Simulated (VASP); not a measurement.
Set up this calculation in VASP 6.6.1, as the native input.

```
Task                   : relaxation of cell and atoms
Functional             : PBE
Potentials or basis    : VASP PAW PBE potentials, release 64 (K_sv, Nb_sv)
Cutoff                 : 600 eV
k mesh                 : 24 × 24 × 8
Occupations            : gaussian, width 0.1 eV
Spin                   : no spin polarisation
Dipole correction      : no
Further INCAR settings : ALGO = Fast; EDIFF = 1e-07; IBRION = 2; EDIFFG = -0.01; NSW = 100; ISIF = 3
```

The structure of KNb lies in POSCAR:

```
KNb
1.0
    2.9677846269      0.0000000000      0.0000000000
   -1.4838923135      2.5701768799      0.0000000000
    0.0000000000      0.0000000000      6.6517253492
K Nb
1 1
Direct
    0.0000000000      0.0000000000      0.0000000000
    0.6666666667      0.3333333333      0.5000000000
```

The input as run:

INCAR

```
SYSTEM = KNb
PREC = Accurate
ENCUT = 600
EDIFF = 1E-7
ISMEAR = 0
SIGMA = 0.1
LREAL = .False.
LASPH = .True.
NELM = 80
ALGO = Fast
ISIF = 3
LWAVE = .False.
LCHARG = .False.
GGA = PE
IBRION = 2
NSW = 100
EDIFFG = -0.01
```

KPOINTS

```
Automatic mesh
0
Gamma
  24 24 8
  0 0 0
```

Potentials or basis: VASP PAW PBE potentials, release 64 (K_sv, Nb_sv).

Command:

```sh
$ cat potpaw_PBE.64/K_sv/POTCAR potpaw_PBE.64/Nb_sv/POTCAR > POTCAR
$ mpirun -np 1 vasp_std > vasp.out
```

Results of the run:

```
Relaxed volume                        : 25.65 Å³/atom
Relaxed cell                          : a = 2.984 Å, b = 2.984 Å, c = 6.654 Å, α = 90.00°, β = 90.00°, γ = 120.00°
Space group after relaxing (to 0.1 Å) : P-6m2 (No. 187)
Energy gained by relaxing             : 0.7 meV/atom
Ionic steps                           : 3
Pressure after relaxing               : 0.0 GPa
Band gap on the k mesh                : zero (bands 11 and 12 overlap by 1.10 eV)
```

It took 14 min on 1 thread of Intel(R) Xeon(R) Platinum 8559C (Emerald Rapids), on a shared host, peak memory 0.44 GiB.
